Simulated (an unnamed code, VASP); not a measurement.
**Ga3Cl: VASP beside the unnamed code**

```xyz
4
Lattice="4.2514 0.0000 0.0000 0.0000 4.2514 0.0000 0.0000 0.0000 4.2514" Properties=species:S:1:pos:R:3 pbc="T T T"
Ga    0.0000    2.1257    2.1257
Ga    2.1257    0.0000    2.1257
Ga    2.1257    2.1257    0.0000
Cl    0.0000    0.0000    0.0000
```

Alike in both runs: task relaxation of cell and atoms; functional PBE; k mesh 4 × 4 × 4; occupations gaussian, width 0.1 eV; no spin polarisation.

|  | VASP | unnamed code |
| --- | --- | --- |
| version | VASP 6.6.1 | unnamed code |
| potentials or method | VASP PAW PBE potentials, release 64 (Ga_d, Cl), cutoff 600 eV | scalar-relativistic, plane waves, PAW |
| valence electrons in the cell | 46 | 46 |

VASP gave:

| Item | Value |
| --- | --- |
| gap on the k mesh at the Fermi level, each at its own relaxed structure (eV) | none |
| relaxed volume (Å³/atom) | 23.29 |
| relaxed cell length with the largest relative difference (Å) | 4.533 |

Q: Which values does the unnamed code return?

A: gap on the k mesh at the Fermi level, each at its own relaxed structure (eV): none; relaxed volume (Å³/atom): 23.02; relaxed cell length with the largest relative difference (Å): 4.516.

A gap of «none» marks a metal or a gap that the smearing closes.

The k mesh is coarse, so the values compare programs but aren't converged. Noted on VASP's run: the volume moved by over 15 %.

Run times:

- unnamed code: 12 s of wall time on 1 thread of an Arm Neoverse N1, started by `dft run input.yaml --threads 1 --pin off --max-ram 2560MiB --backend cpu --events-out ev --progress --plain --runs-dir out`.

Each time is that of a single run on a shared host, so it is rough. The unnamed code's time covers its whole relaxation, of 4 steps. The unnamed code was a development build.
